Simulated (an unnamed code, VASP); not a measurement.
## TlO2: VASP beside the unnamed code

INCAR

```
PREC     = Accurate       # precision mode
ENCUT    = 910            # plane-wave cutoff, eV
EDIFF    = 1E-7           # SCF threshold, eV
ISMEAR   = 0              # smearing method
SIGMA    = 0.1            # smearing width, eV
LREAL    = False          # projectors in reciprocal space
LASPH    = True           # aspherical terms in the spheres
NELM     = 120            # most SCF steps
ALGO     = Normal         # electronic algorithm
ISIF     = 3              # what is computed and relaxed
LWAVE    = False          # write WAVECAR
LCHARG   = False          # write CHGCAR
GGA      = PE             # functional
IBRION   = 2              # ionic algorithm
NSW      = 90             # ionic steps
EDIFFG   = -0.04          # ionic threshold
GGA_COMPAT= False        
NELMIN   = 4
```

File KPOINTS:

```
regular mesh
0
Gamma
  6 6 6
```

File POSCAR:

```
TlO2
1.0
    4.3356296800      0.0000000000      0.0000000000
   -2.1678148400      3.7547654400      0.0000000000
    0.0000000000      0.0000000000      3.0322754900
Tl O
1 2
Direct
    0.0000000000      0.0000000000      0.0000000000
    0.3333333300      0.6666666700      0.4199999900
    0.6666666700      0.3333333300      0.5800000100
```

Input for the unnamed code:

```yaml
crystal:
  lattice:
    - [4.33562968, 0.0, 0.0]
    - [-2.16781484, 3.75476544, 0.0]
    - [0.0, 0.0, 3.03227549]
  atoms:
    - { symbol: Tl, position: [0.0, 0.0, 0.0] }
    - { symbol: O, position: [0.33333333, 0.66666667, 0.41999999] }
    - { symbol: O, position: [0.66666667, 0.33333333, 0.58000001] }
basis:
  ecutwfc: 420
kpoints:
  mp_grid: { grid: [6, 6, 6] }
hamiltonian:
  xc: pbe
scf:
  occupations: { method: gaussian, width: 0.1 }
  lower_state_search: "off"
output:
  forces: true
  stress: true
  eigenvalues: true
relax:
  adjacent_minimum: "off"
  f_tol: 0.04
  max_steps: 70
  cell: { stress_tol: 0.4 }
```

Change from the starting cell: species swapped into the TmCd2 type (P-3m1, No. 164).

Alike in both runs: task relaxation of cell and atoms; functional PBE; k mesh 6 × 6 × 6; occupations gaussian, width 0.1 eV; no spin polarisation.

|  | VASP | unnamed code |
| --- | --- | --- |
| version | VASP 6.6.1 | unnamed code |
| potentials or method | VASP PAW PBE potentials, release 64 (Tl_d, O_h), cutoff 910 eV | scalar-relativistic, plane waves, PAW |
| valence electrons in the cell | 25 | 25 |

```csv
,VASP,unnamed code,unnamed code less VASP
"gap on the k mesh at the Fermi level, each at its own relaxed structure (eV)",none,none,-
relaxed volume (Å³/atom),13.28,14.19,+0.917
relaxed cell length with the largest relative difference (Å),3.655,4.000,+0.3454
```

A gap of «none» marks a metal or a gap that the smearing closes. One of these differences is far larger than is usual between the two programs; its cause wasn't traced.

Spin-orbit coupling is off throughout. Noted on VASP's run: the cutoff is short for stress, so the pressure is rough; the volume moved by over 15 %.

How long it took:

|  | VASP | unnamed code |
| --- | --- | --- |
| wall time | not given | 30 s |
| run on | 1 core | 1 thread |
| processor | AMD EPYC 9R45 (Zen 5) | Intel Xeon Platinum 8375C (Ice Lake) |
| launch command | `mpirun -np 1 vasp_std > vasp.out` | `dft run input.yaml --threads 1 --pin off --max-ram 2048MiB --backend cpu --events-out ev --progress --plain --runs-dir out` |

Each time is that of a single run on a host shared with other jobs, which can slow it. The unnamed code's time covers its whole relaxation, of 16 steps. The unnamed code was a development build. These times show the scale of the cost.
